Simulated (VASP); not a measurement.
## SBr3: single point with PBE

Crystal: SBr3.

```
CELL_PARAMETERS angstrom
-1.94152 1.94152 8.12064
1.94152 -1.94152 8.12064
1.94152 1.94152 -8.12064
ATOMIC_POSITIONS crystal
Br 0.50000 0.50000 0.00000
Br 0.25000 0.75000 0.50000
Br 0.75000 0.25000 0.50000
S 0.00000 0.00000 0.00000
```

* Program: VASP 6.6.1
* Task: single point
* Functional: PBE
* Potentials or basis: VASP PAW PBE potentials, release 64 (Br, S)
* Cutoff: 520 eV
* k mesh: 10 × 10 × 10
* Occupations: fermi-dirac, width 0.05 eV
* Spin: no spin polarisation
* Dipole correction: no
* Further INCAR settings: ALGO = Normal; EDIFF = 1e-06; NBANDS = 22

* Pressure: 0.2 GPa
* Band gap on the k mesh: zero (an odd number of electrons rules out a gap without spin polarisation)

Levels at points of the mesh, in eV from the Fermi level:
```
           k point  band 11  band 12  band 13  band 14  band 15  band 16  band 17  band 18
(0.00, 0.00, 0.00)    -0.64     0.29     1.09     1.09     1.91     1.91     4.75     5.00
(0.50, 0.00, 0.00)    -2.53    -2.21    -2.06    -1.30    -1.29    -0.97     7.34     7.43
(0.50, 0.50, 0.00)    -2.13    -0.68     2.29     2.29     3.01     3.01     6.16     6.40
(0.50, 0.50, 0.50)    -0.63     0.28     1.09     1.09     1.91     1.91     4.96     5.44
```

Run time: 17 min on 1 thread of Oxide Virtual Turin-like Processor, on a shared host, peak memory 0.61 GiB.

Caveat: an odd number of electrons without spin polarisation forces a metal; a magnetic or distorted state may lie lower.
